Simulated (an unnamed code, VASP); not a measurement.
**Two plane-wave programs on LiTaO3**

INCAR

```
SYSTEM = LiTaO3
ALGO = Normal ; EDIFF = 1E-6
ENCUT = 750 ; GGA = PS
GGA_COMPAT = .False. ; ISIF = 2
ISMEAR = 0 ; LASPH = .True.
LCHARG = .False. ; LREAL = .False.
LWAVE = .False. ; NBANDS = 43
NELM = 120 ; PREC = Accurate
SIGMA = 0.01
```

KPOINTS

```
k-points
0
Gamma
  6 6 6
  0 0 0
```

POSCAR

```
LiTaO3
1.0
    2.5694762799      1.4834878202      4.5882932436
   -2.5694762799      1.4834878202      4.5882932436
    0.0000000000     -2.9669756454      4.5882932420
Li Ta O
2 2 6
Direct
    0.7327716542      0.7327716542      0.7327716542
    0.2327716542      0.2327716542      0.2327716542
    1.0010130661      1.0010130661      1.0010130661
    0.5010130661      0.5010130661      0.5010130661
    0.2641377893      0.6324945931      0.8784828974
    0.6324945931      0.8784828974      0.2641377893
    0.8784828974      0.2641377893      0.6324945931
    0.3784828974      0.1324945931      0.7641377893
    0.7641377893      0.3784828974      0.1324945931
    0.1324945931      0.7641377893      0.3784828974
```

Input for the unnamed code:

```yaml
crystal:
  lattice:
    - [2.5694762799, 1.4834878202, 4.5882932436]
    - [-2.5694762799, 1.4834878202, 4.5882932436]
    - [0.0, -2.9669756454, 4.588293242]
  atoms:
    - { symbol: Li, position: [0.7327716542, 0.7327716542, 0.7327716542] }
    - { symbol: Li, position: [0.2327716542, 0.2327716542, 0.2327716542] }
    - { symbol: Ta, position: [1.0010130661, 1.0010130661, 1.0010130661] }
    - { symbol: Ta, position: [0.5010130661, 0.5010130661, 0.5010130661] }
    - { symbol: O, position: [0.2641377893, 0.6324945931, 0.8784828974] }
    - { symbol: O, position: [0.6324945931, 0.8784828974, 0.2641377893] }
    - { symbol: O, position: [0.8784828974, 0.2641377893, 0.6324945931] }
    - { symbol: O, position: [0.3784828974, 0.1324945931, 0.7641377893] }
    - { symbol: O, position: [0.7641377893, 0.3784828974, 0.1324945931] }
    - { symbol: O, position: [0.1324945931, 0.7641377893, 0.3784828974] }
basis:
  ecutwfc: 420
  xc_grid: 2
kpoints:
  mp_grid: { grid: [6, 6, 6] }
hamiltonian:
  xc: pbesol
  pseudopotentials: { kind: paw, paw: { folder: soft_1 } }
scf:
  occupations: { method: fixed }
output:
  forces: true
  stress: true
  eigenvalues: true
  polarization: {}
```

Change from the starting cell: polar distortion scaled by 0.55.

Alike in both runs: task single point; functional PBEsol; k mesh 6 × 6 × 6; no spin polarisation.

|  | VASP | unnamed code |
| --- | --- | --- |
| version | VASP 6.6.1 | unnamed code |
| potentials or method | VASP PAW PBE potentials, release 64 (Li_sv, Ta_pv, O) | scalar-relativistic, plane waves, PAW |
| plane-wave cutoff (eV) | 750 | 420 |
| occupations | gaussian, width 0.01 eV | fixed |
| valence electrons in the cell | 64 | 68 |

The unnamed code gave:

```
gap on the k mesh at the Fermi level (eV)                     : 3.49
least direct gap on the mesh (eV)                             : 3.58
pressure (GPa)                                                : 0.7
traceless stress, the component that is largest in VASP (GPa) : -1.17
rms of the force components (eV/Å)                            : 0.062
```

Problem. Estimate VASP's values.

Solution. gap on the k mesh at the Fermi level (eV): 3.44; least direct gap on the mesh (eV): 3.52; pressure (GPa): 1.5; traceless stress, the component that is largest in VASP (GPa): -1.23; rms of the force components (eV/Å): 0.059.

VASP's potentials were made for PBE, not for PBEsol, and the unnamed code warns of the same on its side. Atom by atom the forces differ by 0.026 eV/Å (rms over components). VASP's potentials hold 64 valence electrons a cell and the unnamed code's 68, so a difference there can come from the potentials and not from the codes.

Spin-orbit coupling is off throughout.

How long it took:

|  | unnamed code | VASP |
| --- | --- | --- |
| wall time | 2.7 s | not given |
| run on | 8 threads | 1 core |
| processor | AMD EPYC 9R45 (Zen 5) | virtual AMD Turin |
| launch command | `dft run input.yaml --threads 8 --pin off --max-ram 22528MiB --backend cpu --events-out ev --progress --plain --runs-dir out` | `mpirun -np 1 vasp_std > vasp.out` |

Each run was timed once on a host shared with other jobs, which can slow it. A run may also have computed things that aren't shown. The unnamed code was a development build.
